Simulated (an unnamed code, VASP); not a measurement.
**Two plane-wave programs on TaH4**

```
Ta H
1.0
    -2.04605    2.04605    2.77330
     2.04605   -2.04605    2.77330
     2.04605    2.04605   -2.77330
Ta H
1 4
Direct
  0.50000 0.50000 0.00000
  0.12115 0.12115 0.24229
  0.87885 0.87885 0.75771
  0.87885 0.12115 0.00000
  0.12115 0.87885 0.00000
```

Alike in both runs: task relaxation of cell and atoms; functional PBE; k mesh 4 × 4 × 4; occupations gaussian, width 0.15 eV; no spin polarisation.

|  | VASP | unnamed code |
| --- | --- | --- |
| version | VASP 6.6.1 | unnamed code |
| potentials or method | VASP PAW PBE potentials, release 64 (Ta_pv, H), cutoff 500 eV | scalar-relativistic, plane waves, PAW |
| valence electrons in the cell | 15 | 17 |

```tsv
	VASP	unnamed code	unnamed code less VASP
gap on the k mesh at the Fermi level, each at its own relaxed structure (eV)	none	none	-
relaxed volume (Å³/atom)	6.58	6.56	-0.017
relaxed cell length with the largest relative difference (Å)	3.638	3.635	-0.0036
```

A gap of «none» marks a metal or a gap that the smearing closes. VASP's potentials hold 15 valence electrons a cell and the unnamed code's 17, so a difference there can come from the potentials and not from the codes.

The k mesh is coarse, so the values compare programs but aren't converged. Spin-orbit coupling is off throughout. Noted on VASP's run: the volume moved by over 15 %.

Run times:

- unnamed code: 8.1 s of wall time on 1 thread of an AMD EPYC 9R45 (Zen 5), started by `dft run input.yaml --threads 1 --pin off --max-ram 2560MiB --backend cpu --events-out ev --progress --plain --runs-dir out`.

Each time is that of a single run on a shared host, so it is rough. The unnamed code's time covers its whole relaxation, of 17 steps. The unnamed code was a development build.
